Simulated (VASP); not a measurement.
# ZnO (P6_3mc) in VASP: a series of runs

The runs below take ZnO through single point, relaxation of shape and atoms at fixed volume, with PBE.

Program: VASP 6.6.1. These are calculated values, not measurements. Logs are shortened: lines on timing, memory, paths and dates and some standing lists are left out, and cuts for length are marked.

## Step 1: The cell of the first run

It takes space group P6_3mc (No. 186, hexagonal). Conventional cell: a = 3.344 Å, b = 3.344 Å, c = 5.397 Å, α = 90.00°, β = 90.00°, γ = 120.00°. Zn (site symmetry 3m) has 4 O at 2.04 to 2.05 Å within 2.7 Å. Within 2.7 Å of O (site symmetry 3m) lie 4 Zn at 2.04 to 2.05 Å.

## Step 2: Single point, PBE (13.07 Å³/atom)

INCAR

```
SYSTEM = ZnO
PREC = Accurate
ENCUT = 520
EDIFF = 1E-6
ISMEAR = 0
SIGMA = 0.02
LREAL = .FALSE.
LASPH = .TRUE.
NELM = 80
ALGO = Normal
ISIF = 2
LWAVE = .FALSE.
LCHARG = .FALSE.
GGA = PE
NBANDS = 26
```

KPOINTS

```
regular mesh
0
G
  12 12 6
  0 0 0
```

POSCAR

```
ZnO
1.0
    3.3438165586      0.0000000000      0.0000000000
   -1.6719082793      2.8958300853      0.0000000000
    0.0000000000      0.0000000000      5.3971365815
Zn O
2 2
Direct
    0.3333333333      0.6666666667      0.4999697864
    0.6666666667      0.3333333333     -0.0000302136
    0.6666666667      0.3333333333      0.3790402136
    0.3333333333      0.6666666667      0.8790402136
```

Potentials or basis: VASP PAW PBE potentials, release 64 (Zn, O).

Started as:

```bash
> cat potpaw_PBE.64/Zn/POTCAR potpaw_PBE.64/O/POTCAR > POTCAR
> mpirun -np 1 vasp_std > vasp.out
```

OUTCAR:

```text
SYSTEM = ZnO
   PREC = Accurate
   ENCUT = 520
   EDIFF = 1E-6
   ISMEAR = 0
   LREAL = .FALSE.
   LASPH = .TRUE.
   NELM = 80
   ISIF = 2
   GGA = PE

 ion  position               nearest neighbor table
   1  0.333  0.667  0.500-   3 2.04   3 2.04   3 2.04   4 2.05
   2  0.667  0.333  1.000-   4 2.04   4 2.04   4 2.04   3 2.05
   3  0.667  0.333  0.379-   1 2.04   1 2.04   1 2.04   2 2.05
   4  0.333  0.667  0.879-   2 2.04   2 2.04   2 2.04   1 2.05

  LATTYP: Found a hexagonal cell.
 ALAT       =     3.3438165586
 C/A-ratio  =     1.6140647930

  Lattice vectors:

 A1 = (   3.3438165586,   0.0000000000,   0.0000000000)
 A2 = (  -1.6719082793,   2.8958300853,   0.0000000000)
 A3 = (   0.0000000000,   0.0000000000,   5.3971365815)

Analysis of symmetry for initial positions (statically):
=====================================================================
 Subroutine PRICEL returns:
 Original cell was already a primitive cell.

 Routine SETGRP: Setting up the symmetry group for a
 hexagonal supercell.

 Subroutine GETGRP returns: Found 12 space group operations
 (whereof  6 operations were pure point group operations)
 out of a pool of 24 trial point group operations.

The static configuration has the point symmetry C_3v.
 The point group associated with its full space group is C_6v.

Analysis of symmetry for dynamics (positions and initial velocities):
=====================================================================
 Subroutine PRICEL returns:
 Original cell was already a primitive cell.

 Routine SETGRP: Setting up the symmetry group for a
 hexagonal supercell.

 Subroutine GETGRP returns: Found 12 space group operations
 (whereof  6 operations were pure point group operations)
 out of a pool of 24 trial point group operations.

The dynamic configuration has the point symmetry C_3v.
 The point group associated with its full space group is C_6v.

 Subroutine INISYM returns: Found 12 space group operations
 (whereof  6 operations are pure point group operations),
 and found     1 'primitive' translations

----------------------------------------------------------------------------------------

                                     Primitive cell

  volume of cell :      52.2611

  direct lattice vectors                    reciprocal lattice vectors
     3.343816559  0.000000000  0.000000000     0.299059468  0.172662064  0.000000000
    -1.671908279  2.895830085  0.000000000     0.000000000  0.345324128  0.000000000
     0.000000000  0.000000000  5.397136581     0.000000000  0.000000000  0.185283434

  length of vectors
     3.343816559  3.343816559  5.397136581     0.345324128  0.345324128  0.185283434

  position of ions in fractional coordinates (direct lattice)
     0.333333333  0.666666667  0.499969786
     0.666666667  0.333333333  0.999969786
     0.666666667  0.333333333  0.379040214
     0.333333333  0.666666667  0.879040214

  ion indices of the primitive-cell ions
   primitive index   ion index
                 1           1
                 2           2
                 3           3
                 4           4

----------------------------------------------------------------------------------------

 KPOINTS: regular mesh

Automatic generation of k-mesh.
 Grid dimensions read from file:
 generate k-points for:   12   12    6

 Generating k-lattice:

  Cartesian coordinates                     Fractional coordinates (reciprocal lattice)
     0.024921622  0.014388505  0.000000000     0.083333333  0.000000000  0.000000000
     0.000000000  0.028777011  0.000000000     0.000000000  0.083333333  0.000000000
     0.000000000  0.000000000  0.030880572     0.000000000  0.000000000  0.166666667

  Length of vectors
     0.028777011  0.028777011  0.030880572

  Shift w.r.t. Gamma in fractional coordinates (k-lattice)
     0.000000000  0.000000000  0.000000000

 Subroutine IBZKPT returns following result:
 ===========================================

 Found     76 irreducible k-points:

 Following reciprocal coordinates:
            Coordinates               Weight
  0.000000  0.000000  0.000000      1.000000
  0.083333 -0.000000  0.000000      6.000000
  0.166667  0.000000  0.000000      6.000000
  0.250000  0.000000  0.000000      6.000000
  0.333333 -0.000000  0.000000      6.000000
  0.416667 -0.000000  0.000000      6.000000
[... 16 lines left out ...]
  0.250000  0.000000  0.166667     12.000000
  0.333333 -0.000000  0.166667     12.000000
 [... further k-points ...]
   k-points           NKPTS =     76   k-points in BZ     NKDIM =     76   number of bands    NBANDS=     26
   number of dos      NEDOS =    301   number of ions     NIONS =      4
   total plane-waves  NPLWV =  31360
   dimension x,y,z NGX =    28 NGY =   28 NGZ =   40
   dimension x,y,z NGXF=    56 NGYF=   56 NGZF=   80
   ions per type =               2   2
   NGX,Y,Z   is equivalent  to a cutoff of  13.92, 13.92, 12.32 a.u.
   NGXF,Y,Z  is equivalent  to a cutoff of  27.84, 27.84, 24.64 a.u.
 SYSTEM =  ZnO
   PREC   = accura    normal or accurate (medium, high low for compatibility)
   ISTART =      0    job   : 0-new  1-cont  2-samecut
   ICHARG =      2    charge: 1-file 2-atom 10-const
   ISPIN  =      1    spin polarized calculation?
   LNONCOLLINEAR =      F non collinear calculations
   LSORBIT =      F    spin-orbit coupling
   LASPH  =      T    aspherical Exc in radial PAW
   ENCUT  =  520.0 eV  38.22 Ry    6.18 a.u.   6.22  6.22 10.04*2*pi/ulx,y,z
   NELM   =     80;   NELMIN=  2; NELMDL= -5     # of ELM steps
   EDIFF  = 0.1E-05   stopping-criterion for ELM
   LREAL  =      F    real-space projection
   EDIFFG = 0.1E-04   stopping-criterion for IOM
   NSW    =      0    number of steps for IOM
   IBRION =     -1    ionic relax: 0-MD 1-quasi-New 2-CG
   NFREE  =      0    steps in history (QN), initial steepest desc. (CG)
   ISIF   =      2    stress and relaxation
   ISYM   =      2    0-nonsym 1-usesym 2-fastsym
   POTIM  = 0.5000    time-step for ionic-motion
   TEBEG  =    0.0;   TEEND  =   0.0 temperature during run
   PSTRESS=    0.0 pullay stress
   NELECT =      36.0000    total number of electrons
   NUPDOWN=      -1.0000    fix difference up-down
   EMIN   =  10.00;   EMAX   =-10.00  energy-range for DOS
   EFERMI =   0.00;   METHOD = LEGACY
   ISMEAR =     0;   SIGMA  =   0.02  broadening in eV -4-tet -1-fermi 0-gaus
   EFERMI_NEDOS =   21; number of points for ismear=-14 and -15
   IALGO  =     38    algorithm
   IMIX   =      4    mixing-type and parameters
     AMIX     =   0.40;   BMIX     =  1.00
     AMIX_MAG =   1.60;   BMIX_MAG =  1.00
  volume/ion in A,a.u.               =      13.07        88.17
  Fermi-wavevector in a.u.,A,eV,Ry     =   1.445826  2.732215 28.441792  2.090413
  Thomas-Fermi vector in A             =   2.563964
   LORBIT       =      0    0 simple, 1 ext, 2 COOP (PROOUT), +10 PAW based schemes
   GGA     = PE    functional components
   LHFCALC =     F    Hartree Fock is set to
   AEXX    =    0.0000 exact exchange contribution
   IVDW    =     0    specifies the selected vdW correction
   LEPSILON=     F    determine dielectric tensor
   LRPA    =     F    only Hartree local field effects (RPA)
 non-spin polarized calculation
 Gauss-broadening in eV      SIGMA  =   0.02
  energy-cutoff  :      520.00
  volume of cell :       52.26
 maximum number of plane-waves:      1424
 NGX is ok and might be reduce to    28

 number of electron      36.0000009 magnetization

 Free energy of the ion-electron system (eV)
  ---------------------------------------------------
  ext. energy  EPLUGINS =         0.00000000
  ---------------------------------------------------
  free energy    TOTEN  =       -17.81394459 eV

  energy without entropy =      -17.81394459  energy(sigma->0) =      -17.81394459

 E-fermi :   0.5528     XC(G=0): -10.4226

 val. band max:        0.4083437929   @ k =   0.0000   0.0000   0.0000
 cond. band min:       1.0483615830   @ k =   0.0000   0.0000   0.0000
 fundamental gap:      0.6400177902
 Fermi energy:         0.5528304875

 k-point     1 :       0.0000    0.0000    0.0000
  band No.  band energies     occupation
      1     -16.9829      2.00000
      2     -16.3960      2.00000
      3      -4.8953      2.00000
      4      -4.8953      2.00000
      5      -4.8629      2.00000
      6      -4.7315      2.00000
[... 18 lines left out ...]
     25      13.9423      0.00000
     26      13.9423      0.00000

 k-point     2 :       0.0833   -0.0000    0.0000
  band No.  band energies     occupation
      1     -16.9512      2.00000
      2     -16.3820      2.00000
      3      -4.9267      2.00000
      4      -4.8761      2.00000
      5      -4.8405      2.00000
      6      -4.7322      2.00000
[... 18 lines left out ...]
     25      13.8856      0.00000
     26      14.0165      0.00000

 k-point     3 :       0.1667    0.0000    0.0000
  band No.  band energies     occupation
      1     -16.8621      2.00000
      2     -16.3443      2.00000
      3      -4.9950      2.00000
      4      -4.8260      2.00000
      5      -4.8038      2.00000
      6      -4.7169      2.00000
[... 18 lines left out ...]
     25      13.8680      0.00000
     26      14.0911      0.00000

 k-point     4 :       0.2500    0.0000    0.0000
  band No.  band energies     occupation
      1     -16.7335      2.00000
      2     -16.2966      2.00000
      3      -5.0605      2.00000
      4      -4.7960      2.00000
      5      -4.7651      2.00000
      6      -4.6388      2.00000
[... 18 lines left out ...]
     25      13.2151      0.00000
     26      13.9729      0.00000
[... 496 lines left out ...]
      1     -16.8283      2.00000
      2     -16.3798      2.00000
      3      -5.0168      2.00000
      4      -4.8351      2.00000
      5      -4.8174      2.00000
      6      -4.7514      2.00000
[... 18 lines left out ...]
     25      13.1245      0.00000
     26      13.9182      0.00000

 k-point    23 :       0.2500    0.0000    0.1667
  band No.  band energies     occupation
      1     -16.7044      2.00000
      2     -16.3259      2.00000
      3      -5.0824      2.00000
      4      -4.8497      2.00000
      5      -4.7525      2.00000
      6      -4.6597      2.00000
[... 18 lines left out ...]
     25      13.2202      0.00000
     26      13.8594      0.00000

 k-point    24 :       0.3333   -0.0000    0.1667
  band No.  band energies     occupation
      1     -16.5694      2.00000
      2     -16.2792      2.00000
      3      -5.1053      2.00000
      4      -4.8615      2.00000
      5      -4.6982      2.00000
      6      -4.5337      2.00000
[... 18 lines left out ...]
     25      13.2978      0.00000
     26      13.7870      0.00000

 [... further k-points ...]
[... 5 lines left out ...]
  --------------------------------------------------------------------------------------
  -------------------------------------------------------------------------------------
  Total       -1.9285032     -1.9285032     -1.9088826      0.0000000      0.0000000     -0.0000000
  in kB      -59.1223949    -59.1223949    -58.5208831      0.0000000      0.0000000     -0.0000000
  external PRESSURE =     -58.9218910 kB  Pullay stress =       0.0000000 kB

 VOLUME and BASIS-vectors are now :
 -----------------------------------------------------------------------------
  energy-cutoff  :      520.00
  volume of cell :       52.26
      direct lattice vectors                 reciprocal lattice vectors
     3.343816559  0.000000000  0.000000000     0.299059468  0.172662064  0.000000000
    -1.671908279  2.895830085  0.000000000     0.000000000  0.345324128  0.000000000
     0.000000000  0.000000000  5.397136581     0.000000000  0.000000000  0.185283434

 POSITION                                       TOTAL-FORCE (eV/Angst)
 -----------------------------------------------------------------------------------
     -0.00000      1.93055      2.69841         0.000000      0.000000     -0.001614
      1.67191      0.96528      5.39697        -0.000000      0.000000     -0.001614
      1.67191      0.96528      2.04573         0.000000      0.000000      0.001614
     -0.00000      1.93055      4.74430        -0.000000      0.000000      0.001614
 -----------------------------------------------------------------------------------
    total drift:                               -0.000000     -0.000000     -0.000077

  FREE ENERGIE OF THE ION-ELECTRON SYSTEM (eV)
  ---------------------------------------------------
  free  energy   TOTEN  =       -17.8139445890 eV

  energy  without entropy=      -17.8139445890  energy(sigma->0) =      -17.81394459
```

Wall time 46 s (1 thread of Intel Xeon 6975P-C (Granite Rapids), shared host); peak memory 0.22 GiB.

Results:

* Free energy: -17.8139 eV
* Pressure: -5.9 GPa
* Band gap on the k mesh: 0.64 eV

Caveat: the cell stands under tension; semilocal functionals underestimate gaps, and a narrow one can read as zero.

## Step 3: Relaxation of shape and atoms at fixed volume, PBE (11.59 Å³/atom)

This run uses another cell than the first one, of 11.59 Å³/atom.

INCAR

```
SYSTEM = ZnO
PREC = Accurate ; ENCUT = 600
EDIFF = 1E-7 ; ISMEAR = 0
SIGMA = 0.02 ; LREAL = .FALSE.
LASPH = .TRUE. ; NELM = 60
ALGO = Normal ; ISIF = 4
LWAVE = .FALSE. ; LCHARG = .FALSE.
GGA = PE ; IBRION = 2
NSW = 50 ; EDIFFG = -0.01
```

KPOINTS

```
Automatic mesh
0
G
  12 12 6
  0 0 0
```

POSCAR

```
ZnO
1.0
    3.2125490960      0.0000000000      0.0000000000
   -1.6062745480      2.7821491280      0.0000000000
    0.0000000000      0.0000000000      5.1852623915
Zn O
2 2
Direct
    0.3333333333      0.6666666667      0.4999697864
    0.6666666667      0.3333333333     -0.0000302136
    0.6666666667      0.3333333333      0.3790402136
    0.3333333333      0.6666666667      0.8790402136
```

Potentials or basis: VASP PAW PBE potentials, release 64 (Zn, O).

Started as:

```bash
> cat potpaw_PBE.64/Zn/POTCAR potpaw_PBE.64/O/POTCAR > POTCAR
> mpirun -np 1 vasp_std > vasp.out
```

It took 49 s on 1 thread of Intel Xeon 6975P-C (Granite Rapids), shared host; peak memory 0.23 GiB.

It converged, with:

| Property | Result |
| --- | --- |
| Free energy | -17.7633 eV |
| Pressure after relaxing | 10.2 GPa |
| Largest force after relaxing | 0.004 eV/Å |
| Band gap on the k mesh | 0.82 eV |

Forces on the atoms (eV/Å):
```
Zn   0.000  0.000  0.004
Zn   0.000  0.000  0.004
O    0.000  0.000 -0.004
O    0.000  0.000 -0.004
```

Stress tensor (GPa, compression positive):
```
10.21  0.00  0.00
 0.00 10.21  0.00
 0.00  0.00 10.12
```

Final structure:
```
CELL_PARAMETERS angstrom
3.21255 0.00000 0.00000
-1.60627 2.78215 0.00000
0.00000 0.00000 5.18526
ATOMIC_POSITIONS crystal
Zn 0.33333 0.66667 0.49997
Zn 0.66667 0.33333 0.99997
O 0.66667 0.33333 0.37904
O 0.33333 0.66667 0.87904
```

Levels at points of the mesh, in eV from the valence-band top:
| k point | band 15 | band 16 | band 17 | band 18 | band 19 | band 20 | band 21 | band 22 |
| --- | --- | --- | --- | --- | --- | --- | --- | --- |
| (0.00, 0.00, 0.00) | -0.82 | -0.10 | 0.00 | 0.00 | 0.82 | 5.33 | 8.28 | 13.05 |
| (0.50, 0.00, 0.00) | -2.91 | -2.35 | -1.34 | -0.87 | 5.89 | 6.90 | 7.60 | 8.70 |
| (0.00, 0.00, 0.50) | -0.41 | -0.41 | -0.41 | -0.41 | 3.51 | 3.51 | 10.16 | 10.16 |
| (0.50, 0.00, 0.50) | -1.56 | -1.56 | -1.43 | -1.43 | 5.75 | 5.75 | 8.58 | 8.58 |

Caveat: the relaxation stopped at its first step, so nothing moved.
